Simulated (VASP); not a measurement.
# AgPb2 (P1) in VASP: single point with r2SCAN

Aim: the single point of AgPb2 with r2SCAN.

All numbers are computed with VASP 6.6.1; they aren't measurements. Logs are shortened: lines on timing, memory, paths and dates and some standing lists are left out, and cuts for length are marked.

## 1. The cell of the first run

The typed cell holds 6 atoms: a = 5.937 Å, b = 5.942 Å, c = 5.942 Å, α = 104.46°, β = 120.00°, γ = 60.03°.

## 2. Single point, r2SCAN

POSCAR

```
AgPb2
1.0
   -0.0010791000     -0.0008025900      5.9374812900
    3.6393202800     -3.6393771800      2.9685714500
    3.6396566900      3.6386344900     -2.9698941200
Ag Pb
2 4
Direct
    0.2507020000      0.9867130000      0.9926780000
    0.7675480000      0.0062270000      0.0102590000
    0.6560370000      0.5068750000      0.8065730000
    0.1509140000      0.1928430000      0.5115380000
    0.3474510000      0.4984710000      0.1855550000
    0.8612630000      0.7978380000      0.5132180000
```

INCAR.step1

```
PREC = Accurate
ENCUT = 520
ISMEAR = -5
SIGMA = 0.1
LREAL = False
LASPH = True
NELM = 100
LMAXMIX = 4
NBANDS = 48
GGA = PE
ALGO = Normal
EDIFF = 1E-4
LWAVE = True
LCHARG = False
```

INCAR.step2

```
PREC = Accurate
ENCUT = 520
EDIFF = 1E-6
ISMEAR = -1
SIGMA = 0.1
LREAL = False
LASPH = True
NELM = 100
ALGO = Normal
ISIF = 2
LWAVE = False
LCHARG = False
LMAXMIX = 4
METAGGA = R2SCAN
LMIXTAU = True
LORBIT = 11
NBANDS = 48
ISTART = 1
```

KPOINTS

```
Automatic mesh
0
Gamma
  4 4 4
```

Potentials or basis: VASP PAW PBE potentials, release 64 (Ag, Pb_d).

Command:

```bash
> cat potpaw_PBE.64/Ag/POTCAR potpaw_PBE.64/Pb_d/POTCAR > POTCAR
> cp INCAR.step1 INCAR
> mpirun -np 1 vasp_std > vasp.out
> cp INCAR.step2 INCAR
> mpirun -np 1 vasp_std > vasp.out
```

OUTCAR:

```text
PREC = Accurate
   ENCUT = 520
   EDIFF = 1E-6
   ISMEAR = -1
   LREAL = False
   LASPH = True
   NELM = 100
   ISIF = 2
   METAGGA = R2SCAN
   LORBIT = 11
   ISTART = 1

 ion  position               nearest neighbor table
   1  0.251  0.987  0.993-   2 2.87   6 3.02   4 3.06   3 3.06   5 3.07   2 3.08   3 3.18   5 3.20
                             6 3.23   4 3.25
   2  0.768  0.006  0.010-   1 2.87   4 3.06   1 3.08   5 3.11   5 3.11   6 3.11   3 3.13   3 3.17
                             4 3.19   6 3.20
   3  0.656  0.507  0.807-   1 3.06   2 3.13   2 3.17   1 3.18   5 3.20   5 3.54   5 3.56   4 3.64
                             6 3.64   6 3.66   4 3.77   4 3.84   6 3.93   6 3.95   4 3.97
   4  0.151  0.193  0.512-   1 3.06   2 3.06   6 3.11   2 3.19   1 3.25   6 3.54   3 3.64   6 3.66
                             5 3.70   3 3.77   5 3.81   5 3.81   3 3.84   5 3.95   3 3.97
   5  0.347  0.498  0.186-   1 3.07   2 3.11   2 3.11   3 3.20   1 3.20   3 3.54   3 3.56   4 3.70
                             6 3.74   6 3.75   6 3.79   4 3.81   4 3.81   4 3.95   6 3.98
   6  0.861  0.798  0.513-   1 3.02   2 3.11   4 3.11   2 3.20   1 3.23   4 3.54   3 3.64   4 3.66
                             3 3.66   5 3.74   5 3.75   5 3.79   3 3.93   3 3.95   5 3.98

  LATTYP: Found a triclinic cell.
 ALAT       =     5.9419721353
 B/A-ratio  =     1.7320390675
 C/A-ratio  =     0.9999306340
 COS(alpha) =     0.0000135482
 COS(beta)  =     0.2496228218
 COS(gamma) =     0.8662434914

  Lattice vectors:

 A1 = (  -3.6396566900,  -3.6386344900,   2.9698941200)
 A2 = (  -7.2782342800,  -7.2764663900,   0.0023069500)
 A3 = (   3.6393202800,  -3.6393771800,   2.9685714500)

Analysis of symmetry for initial positions (statically):
=====================================================================
 Subroutine PRICEL returns:
 Original cell was already a primitive cell.

 Routine SETGRP: Setting up the symmetry group for a
 triclinic supercell.

 Subroutine GETGRP returns: Found  1 space group operations
 (whereof  1 operations were pure point group operations)
 out of a pool of  2 trial point group operations.

The static configuration has the point symmetry C_1 .

Analysis of symmetry for dynamics (positions and initial velocities):
=====================================================================
 Subroutine PRICEL returns:
 Original cell was already a primitive cell.

 Routine SETGRP: Setting up the symmetry group for a
 triclinic supercell.

 Subroutine GETGRP returns: Found  1 space group operations
 (whereof  1 operations were pure point group operations)
 out of a pool of  2 trial point group operations.

The dynamic configuration has the point symmetry C_1 .

 Subroutine INISYM returns: Found  1 space group operations
 (whereof  1 operations are pure point group operations),
 and found     1 'primitive' translations

----------------------------------------------------------------------------------------

                                     Primitive cell

  volume of cell :     157.2561

  direct lattice vectors                    reciprocal lattice vectors
    -0.001079100 -0.000802590  5.937481290     0.000044631  0.137438105  0.168440169
     3.639320280 -3.639377180  2.968571450     0.137367925 -0.137401298  0.000006393
     3.639656690  3.638634490 -2.969894120     0.137395973  0.137429346  0.000043548

  length of vectors
     5.937481442  5.941559965  5.941972135     0.217396700  0.194291182  0.194330853

  position of ions in fractional coordinates (direct lattice)
     0.250702000  0.986713000  0.992678000
     0.767548000  0.006227000  0.010259000
     0.656037000  0.506875000  0.806573000
     0.150914000  0.192843000  0.511538000
     0.347451000  0.498471000  0.185555000
     0.861263000  0.797838000  0.513218000

  ion indices of the primitive-cell ions
   primitive index   ion index
                 1           1
                 2           2
                 3           3
                 4           4
                 5           5
                 6           6

----------------------------------------------------------------------------------------

 KPOINTS: Automatic mesh

Automatic generation of k-mesh.
 Grid dimensions read from file:
 generate k-points for:    4    4    4

 Generating k-lattice:

  Cartesian coordinates                     Fractional coordinates (reciprocal lattice)
     0.000011158  0.034359526  0.042110042     0.250000000  0.000000000  0.000000000
     0.034341981 -0.034350324  0.000001598     0.000000000  0.250000000 -0.000000000
     0.034348993  0.034357337  0.000010887    -0.000000000 -0.000000000  0.250000000

  Length of vectors
     0.054349175  0.048572796  0.048582713

  Shift w.r.t. Gamma in fractional coordinates (k-lattice)
     0.000000000  0.000000000  0.000000000

 Subroutine IBZKPT returns following result:
 ===========================================

 Found     36 irreducible k-points:

 Following reciprocal coordinates:
            Coordinates               Weight
  0.000000  0.000000  0.000000      1.000000
  0.250000  0.000000  0.000000      2.000000
  0.500000  0.000000  0.000000      1.000000
  0.000000  0.250000 -0.000000      2.000000
  0.250000  0.250000  0.000000      2.000000
  0.500000  0.250000  0.000000      2.000000
[... 16 lines left out ...]
  0.000000 -0.250000  0.250000      2.000000
  0.250000 -0.250000  0.250000      2.000000
 [... further k-points ...]
   k-points           NKPTS =     36   k-points in BZ     NKDIM =     36   number of bands    NBANDS=     48
   number of dos      NEDOS =    301   number of ions     NIONS =      6
   total plane-waves  NPLWV = 110592
   dimension x,y,z NGX =    48 NGY =   48 NGZ =   48
   dimension x,y,z NGXF=    96 NGYF=   96 NGZF=   96
   ions per type =               2   4
   NGX,Y,Z   is equivalent  to a cutoff of  13.44, 13.43, 13.43 a.u.
   NGXF,Y,Z  is equivalent  to a cutoff of  26.88, 26.86, 26.86 a.u.
 SYSTEM =  unknown system
   PREC   = accura    normal or accurate (medium, high low for compatibility)
   ISTART =      1    job   : 0-new  1-cont  2-samecut
   ICHARG =      0    charge: 1-file 2-atom 10-const
   ISPIN  =      1    spin polarized calculation?
   LNONCOLLINEAR =      F non collinear calculations
   LSORBIT =      F    spin-orbit coupling
   LASPH  =      T    aspherical Exc in radial PAW
   ENCUT  =  520.0 eV  38.22 Ry    6.18 a.u.  11.04 11.05 11.05*2*pi/ulx,y,z
   NELM   =    100;   NELMIN=  2; NELMDL=  0     # of ELM steps
   EDIFF  = 0.1E-05   stopping-criterion for ELM
   LREAL  =      F    real-space projection
   EDIFFG = 0.1E-04   stopping-criterion for IOM
   NSW    =      0    number of steps for IOM
   IBRION =     -1    ionic relax: 0-MD 1-quasi-New 2-CG
   NFREE  =      0    steps in history (QN), initial steepest desc. (CG)
   ISIF   =      2    stress and relaxation
   ISYM   =      2    0-nonsym 1-usesym 2-fastsym
   POTIM  = 0.5000    time-step for ionic-motion
   TEBEG  =    0.0;   TEEND  =   0.0 temperature during run
   PSTRESS=    0.0 pullay stress
   NELECT =      78.0000    total number of electrons
   NUPDOWN=      -1.0000    fix difference up-down
   EMIN   =  10.00;   EMAX   =-10.00  energy-range for DOS
   EFERMI =   0.00;   METHOD = LEGACY
   ISMEAR =    -1;   SIGMA  =   0.10  broadening in eV -4-tet -1-fermi 0-gaus
   EFERMI_NEDOS =   21; number of points for ismear=-14 and -15
   IALGO  =     38    algorithm
   IMIX   =      4    mixing-type and parameters
     AMIX     =   0.40;   BMIX     =  1.00
     AMIX_MAG =   1.60;   BMIX_MAG =  1.00
  volume/ion in A,a.u.               =      26.21       176.87
  Fermi-wavevector in a.u.,A,eV,Ry     =   1.295897  2.448891 22.848938  1.679350
  Thomas-Fermi vector in A             =   2.427388
   LORBIT       =     11    0 simple, 1 ext, 2 COOP (PROOUT), +10 PAW based schemes
   METAGGA = R2SCAN    functional components
   LHFCALC =     F    Hartree Fock is set to
   AEXX    =    0.0000 exact exchange contribution
   IVDW    =     0    specifies the selected vdW correction
   LEPSILON=     F    determine dielectric tensor
   LRPA    =     F    only Hartree local field effects (RPA)
 non-spin polarized calculation
  energy-cutoff  :      520.00
  volume of cell :      157.26
 maximum number of plane-waves:      4256
 NGX is ok and might be reduce to    48
   NGX = 23   NGY = 23   NGZ = 23

 number of electron      78.0000001 magnetization

 Free energy of the ion-electron system (eV)
  ---------------------------------------------------
  ext. energy  EPLUGINS =         0.00000000
  ---------------------------------------------------
  free energy    TOTEN  =      -267.63218375 eV

  energy without entropy =     -267.53811059  energy(sigma->0) =     -267.58514717

 E-fermi :   7.4942     XC(G=0): -11.2997

 val. band max:        7.4290872231   @ k =   0.5000   0.2500   0.0000
 cond. band min:       7.5521242499   @ k =   0.5000   0.2500   0.2500
 fundamental gap:      0.1230370268
 Fermi energy:         7.4942427982

 k-point     1 :       0.0000    0.0000    0.0000
  band No.  band energies     occupation
      1     -10.3858      2.00000
      2     -10.3380      2.00000
      3     -10.3258      2.00000
      4     -10.3139      2.00000
      5     -10.2987      2.00000
      6     -10.2788      2.00000
[... 40 lines left out ...]
     47      11.7775      0.00000
     48      13.7617      0.00000

 k-point     2 :       0.2500    0.0000    0.0000
  band No.  band energies     occupation
      1     -10.3962      2.00000
      2     -10.3610      2.00000
      3     -10.3359      2.00000
      4     -10.2983      2.00000
      5     -10.2896      2.00000
      6     -10.2744      2.00000
[... 1114 lines left out ...]
 k-point    24 :       0.2500   -0.2500    0.2500
  band No.  band energies     occupation
      1     -10.4184      2.00000
      2     -10.3799      2.00000
      3     -10.3415      2.00000
      4     -10.3088      2.00000
      5     -10.2807      2.00000
      6     -10.2710      2.00000
[... 40 lines left out ...]
     47      12.4195      0.00000
     48      13.1373      0.00000

 [... further k-points ...]

------------------------ aborting loop because EDIFF is reached ----------------------------------------

  FORCE on cell =-STRESS in cart. coord.  units (eV):
  Direction    XX          YY          ZZ          XY          YZ          ZX
  --------------------------------------------------------------------------------------
  -------------------------------------------------------------------------------------
  Total        0.2885938      0.1966358     -1.0266286     -0.3012369     -0.0472881      0.0426420
  in kB        2.9402895      2.0033912    -10.4596343     -3.0691017     -0.4817874      0.4344513
  external PRESSURE =      -1.8386512 kB  Pullay stress =       0.0000000 kB

 VOLUME and BASIS-vectors are now :
 -----------------------------------------------------------------------------
  energy-cutoff  :      520.00
  volume of cell :      157.26
      direct lattice vectors                 reciprocal lattice vectors
    -0.001079100 -0.000802590  5.937481290     0.000044631  0.137438105  0.168440169
     3.639320280 -3.639377180  2.968571450     0.137367925 -0.137401298  0.000006393
     3.639656690  3.638634490 -2.969894120     0.137395973  0.137429346  0.000043548

 POSITION                                       TOTAL-FORCE (eV/Angst)
 -----------------------------------------------------------------------------------
      7.20370      0.02077      1.46952         0.266717      0.054597      0.215842
      0.05917      0.01405      4.54532        -0.045588     -0.023136     -0.278061
      4.77962      1.08959      3.00447         0.160074      0.236737      0.072433
      2.56348      1.15935     -0.05070        -0.365585      0.313002      0.136102
      2.48908     -1.13924      2.99165        -0.217563     -0.057735     -0.046845
      4.77060     -1.03691      5.95797         0.201944     -0.523465     -0.099470
 -----------------------------------------------------------------------------------
    total drift:                                0.000445      0.000301      0.000023

  FREE ENERGIE OF THE ION-ELECTRON SYSTEM (eV)
  ---------------------------------------------------
  free  energy   TOTEN  =      -267.6321837507 eV

  energy  without entropy=     -267.5381105917  energy(sigma->0) =     -267.58514717

 total charge

# of ion       s       p       d       tot
------------------------------------------
    1        0.440   0.264   9.165   9.868
    2        0.438   0.261   9.165   9.864
    3        1.370   0.779   9.800  11.949
    4        1.367   0.786   9.800  11.953
    5        1.366   0.784   9.799  11.950
    6        1.369   0.784   9.800  11.953
--------------------------------------------------
tot          6.350   3.659  57.528  67.537
```

Wall time 8.8 min (1 thread of Intel Xeon 6975P-C (Granite Rapids), shared host); peak memory 0.48 GiB.

Results:

| Item | Value |
| --- | --- |
| Free energy | -267.6322 eV |
| Pressure | -0.2 GPa |
| Largest force | 0.570 eV/Å |
| Band gap on the k mesh | zero (bands 39 and 40 overlap by 2.28 eV) |
| Valence electrons inside the program's atomic spheres | Ag 9.87, 9.86; Pb 11.95 |

Forces on the atoms (eV/Å):
```
Ag   0.267  0.055  0.216
Ag  -0.046 -0.023 -0.278
Pb   0.160  0.237  0.072
Pb  -0.366  0.313  0.136
Pb  -0.218 -0.058 -0.047
Pb   0.202 -0.523 -0.099
```

Levels at points of the mesh, in eV from the Fermi level:
```
           k point  band 35  band 36  band 37  band 38  band 39  band 40  band 41  band 42  band 43  band 44
(0.00, 0.00, 0.00)    -2.78    -1.87    -1.70    -1.65    -1.62    -1.48    -1.43    -0.58     1.68     2.91
(0.50, 0.00, 0.00)    -3.71    -3.64    -1.26    -1.01     0.09     0.21     1.51     1.71     2.98     3.25
(0.00, 0.50, 0.00)    -3.01    -2.11    -1.97    -1.67    -1.38    -1.21     0.90     3.08     3.23     3.50
(0.50, 0.50, 0.00)    -3.68    -3.60    -1.21    -1.08     0.11     0.17     1.50     1.78     2.99     3.02
(0.00, 0.00, 0.50)    -3.11    -2.22    -1.95    -1.74    -1.33    -1.12     0.92     2.96     3.24     3.52
(0.50, 0.00, 0.50)    -3.70    -3.64    -1.19    -1.15     0.13     0.16     1.61     1.65     2.93     3.09
(0.00, 0.50, 0.50)    -4.60    -2.97    -0.99     0.64     0.80     0.90     1.80     2.13     2.30     3.96
(0.50, 0.50, 0.50)    -3.67    -3.60    -1.26    -1.08     0.10     0.12     1.57     1.63     2.89     3.10
```

Caveat: the PAW data sets were made with another functional, which shifts forces and pressure a little; spin-orbit coupling is left out, which moves the levels of the heavy elements; tetrahedron occupations give inexact forces and stress in metals.
